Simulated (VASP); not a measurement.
In:

```
In
1.0
     0.00000    2.39561    2.39561
     2.39561    0.00000    2.39561
     2.39561    2.39561    0.00000
In
1
Direct
  0.00000 0.00000 0.00000
```

Base run:

| Property | Result |
| --- | --- |
| Program | VASP 6.6.1 |
| Functional | r2SCAN |
| Potentials or basis | VASP PAW PBE potentials, release 64 (In_d) |
| Cutoff | 520 eV |
| k mesh | 15 × 15 × 15 |
| Occupations | fermi-dirac, width 0.05 eV |
| Spin | no spin polarisation |

Its results: pressure -1.7 GPa.

Q: After a change of settings the same cell gave: pressure 0.0 GPa. Which change was it?
A. functional from r2SCAN to PBE; further incar settings from ALGO = Normal; EDIFF = 1e-08; NBANDS = 12 to ALGO = Normal; EDIFF = 1e-06; NBANDS = 12
B. functional from r2SCAN to LDA; potentials or basis from VASP PAW PBE potentials, release 64 (In_d) to VASP PAW LDA potentials, release 64 (In_d)
C. functional from r2SCAN to PBEsol

A: A.

Caveats: the PAW data sets were made with another functional, which shifts forces and pressure a little (some runs).

Cost: 4 timed runs behind this needed 14 to 96 s of wall time each, on one MPI rank of Intel Xeon 6975P-C (Granite Rapids). Of these: PBE single point, 14 s. Launch command: `mpirun -np 1 vasp_std > vasp.out`. The hosts were shared with other jobs, which can slow a run.
